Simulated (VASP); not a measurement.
Here is a VASP 6.6.1 calculation.

INCAR

```
SYSTEM = Rb4ErP
PREC     = Accurate       ! precision mode
ENCUT    = 690            ! plane-wave cutoff, eV
EDIFF    = 1E-6           ! SCF threshold, eV
ISMEAR   = 0              ! smearing method
SIGMA    = 0.1            ! smearing width, eV
LREAL    = .False.        ! projectors in reciprocal space
LASPH    = .True.         ! aspherical terms in the spheres
NELM     = 300            ! most SCF steps
ALGO     = All            ! electronic algorithm
ISIF     = 2              ! what is computed and relaxed
LWAVE    = .False.        ! write WAVECAR
LCHARG   = .False.        ! write CHGCAR
GGA      = PE             ! functional
NBANDS   = 40             ! bands
GGA_COMPAT= .False.      
LMAXMIX  = 6              ! l up to which the mixer works
ISEARCH  = 1            
KPAR     = 4
```

KPOINTS

```
regular mesh
0
Gamma
  4 4 4
  0 0 0
```

POSCAR

```
Rb4ErP
1.0
    6.5788326100      0.0000000000      0.0000000000
    0.0000000000      6.5788326100      0.0000000000
    0.0000000000      0.0000000000      4.9367100800
Rb Er P
4 1 1
Direct
    0.7440798900      0.7440798900      0.5000000000
    0.2559201100      0.2559201100      0.5000000000
    0.2559201100      0.7440798900      0.5000000000
    0.7440798900      0.2559201100      0.5000000000
    0.5000000000      0.5000000000      0.0000000000
    0.5000000000      0.5000000000      0.5000000000
```

Potentials or basis: VASP PAW PBE potentials, release 64 (Rb_sv, Er, P).

Command:

```console
$ cat potpaw_PBE.64/Rb_sv/POTCAR potpaw_PBE.64/Er/POTCAR potpaw_PBE.64/P/POTCAR > POTCAR
$ mpirun -np 4 vasp_std > vasp.out
```

Q: What does it give for the band gap on the k mesh?

A: Zero (an odd number of electrons rules out a gap without spin polarisation).

Q: Estimate the pressure.

A: 26.9 GPa.

Q: What does it give for the largest force?

A: 9.021 eV/Å.

Stress tensor (GPa, compression positive):
```
34.82  0.00  0.00
 0.00 34.82  0.00
 0.00  0.00 11.20
```

Caveat: the stress differs along the axes, from 11 to 35 GPa; spin-orbit coupling is left out, which moves the levels of the heavy elements; semilocal functionals describe open f shells poorly, which spoils levels, moments and volumes; forces of over 1 eV/Å act on the atoms, so gaps and moduli don't describe the material at rest. Spin polarisation is off, so any magnetic state and its effect on volume and gap are missing.

Run time: the PBE single point behind this (6 atoms in its input) took 13 min on 4 MPI ranks of Intel Xeon Platinum 8259CL (Skylake/Cascade Lake). The host was shared with other jobs.
